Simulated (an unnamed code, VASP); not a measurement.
**Two plane-wave programs on AsH3**

File POSCAR:

```
AsH3
1.0
   12.5572003111      0.0000000000      0.0000000000
    0.0000000000     13.0572003111      0.0000000000
    0.0000000000      0.0000000000     13.5572003111
As H
1 3
Direct
    0.5262628400      0.5096004700      0.4578352900
    0.5290580700      0.4128441100      0.5217632200
    0.5511202500      0.5766399000      0.5477206000
    0.4063777000      0.5214262000      0.4756737900
```

Contents of INCAR.step1:

```
PREC = Accurate
ENCUT = 440
ISMEAR = 0
SIGMA = 0.005
LREAL = False
LASPH = True
NELM = 120
NBANDS = 17
GGA = PE
ALGO = Normal
EDIFF = 1E-5
LWAVE = True
LCHARG = False
GGA_COMPAT = False
NELMDL = -8
```

Contents of INCAR.step2:

```
PREC = Accurate
ENCUT = 440
EDIFF = 1E-6
ISMEAR = 0
SIGMA = 0.005
LREAL = False
LASPH = True
NELM = 120
ALGO = Normal
ISIF = 2
LWAVE = False
LCHARG = True
METAGGA = R2SCAN
LMIXTAU = True
LUSE_VDW = True
IVDW_NL = 2
BPARAM = 11.95
CPARAM = 0.0093
LELF = True
LVHAR = True
NBANDS = 17
ISTART = 1
GGA_COMPAT = False
```

The input KPOINTS:

```
Automatic mesh
0
Gamma
  1 1 1
```

Input for the unnamed code:

```yaml
crystal:
  lattice:
    - [12.5572003111, 0.0, 0.0]
    - [0.0, 13.0572003111, 0.0]
    - [0.0, 0.0, 13.5572003111]
  atoms:
    - { symbol: As, position: [0.52626284, 0.50960047, 0.45783529] }
    - { symbol: H, position: [0.52905807, 0.41284411, 0.52176322] }
    - { symbol: H, position: [0.55112025, 0.5766399, 0.5477206] }
    - { symbol: H, position: [0.4063777, 0.5214262, 0.47567379] }
hamiltonian:
  xc: r2scan
  dispersion: rvv10
kpoints:
  mp_grid: { grid: [1, 1, 1] }
scf:
  occupations: { method: gaussian, width: 0.005 }
  max_iter: 140
  lower_state_search: "off"
output:
  forces: true
```

Alike in both runs: task single point; functional r2SCAN; dispersion rVV10; k mesh 1 × 1 × 1; occupations gaussian, width 0.005 eV; no spin polarisation.

|  | VASP | unnamed code |
| --- | --- | --- |
| version | VASP 6.6.1 | unnamed code |
| potentials or method | VASP PAW PBE potentials, release 64 (As_d, H) | scalar-relativistic, plane waves, PAW |
| plane-wave cutoff (eV) | 440 | 500 |
| valence electrons in the cell | 18 | 18 |

```tsv
	VASP	unnamed code	unnamed code less VASP
rms of the force components (eV/Å)	0.173	0.201	+0.0279
```

VASP's potentials were made for PBE, not for r2SCAN. Atom by atom the forces differ by 0.028 eV/Å (rms over components).

Run times:

|  | unnamed code | VASP |
| --- | --- | --- |
| wall time | 17 s | not given |
| run on | 2 threads | 1 core |
| processor | AMD EPYC 7R13 (Zen 3) | AMD EPYC 7R13 (Zen 3) |
| GPUs | 1 NVIDIA H100 GPU | none |
| launch command | not recorded | `mpirun -np 1 vasp_gam > vasp.out` |

Each time is that of a single run on a host shared with other jobs, which can slow it. A time includes anything else that the run computed. The unnamed code was a development build. These times show the scale of the cost.
